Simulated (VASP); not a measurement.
Wanted: the native input for a VASP 6.6.1 run.

```yaml
Task: single point
Functional: PBE
Potentials_or_basis: VASP PAW PBE potentials, release 64 (Pb_d, O)
Cutoff: 520 eV
k_mesh: 8 × 8 × 10
Occupations: gaussian, width 0.1 eV
Spin: no spin polarisation
Dipole_correction: no
Further_INCAR_settings: ALGO = Normal; EDIFF = 1e-06; NBANDS = 35
```

The structure of PbO2 lies in POSCAR:

```
PbO2
1.0
    5.2339096940      0.0000000000      0.0000000000
    0.0000000000      5.0433547294      0.0000000000
    0.0000000000      0.0000000000      3.4173528047
Pb O
2 4
Direct
    0.0000000000      0.0000000000      0.0000000000
    0.5000000000      0.5000000000      0.5000000000
    0.3202541137      0.2953222250      0.0000000000
    0.1797458863      0.7953222250      0.5000000000
    0.6797458863      0.7046777750      0.0000000000
    0.8202541137      0.2046777750      0.5000000000
```

This cell differs from its parent crystal: uniaxial strain along a: +3.0 %.

The input as run:

INCAR

```
SYSTEM = PbO2
ALGO = Normal ; EDIFF = 1E-6
ENCUT = 520 ; GGA = PE
ISIF = 2 ; ISMEAR = 0
LASPH = .TRUE. ; LCHARG = .FALSE.
LREAL = .FALSE. ; LWAVE = .FALSE.
NBANDS = 35 ; NELM = 100
PREC = Accurate ; SIGMA = 0.1
```

KPOINTS

```
k-points
0
G
  8 8 10
  0 0 0
```

Potentials or basis: VASP PAW PBE potentials, release 64 (Pb_d, O).

Command:

```bash
$ cat potpaw_PBE.64/Pb_d/POTCAR potpaw_PBE.64/O/POTCAR > POTCAR
$ mpirun -np 1 vasp_std > vasp.out
```

Results of the run:

The pressure is -1.2 GPa. The largest force is 0.010 eV/Å. The band gap on the k mesh is 0.11 eV (least direct gap 0.20 eV).

Caveat: the cell differs from its parent crystal (uniaxial strain along a: +3.0 %); spin-orbit coupling is left out, which moves the levels of the heavy elements.

Wall time 3.3 min on 1 thread of Intel(R) Xeon(R) 6975P-C (Granite Rapids) (shared host), peak memory 0.46 GiB.
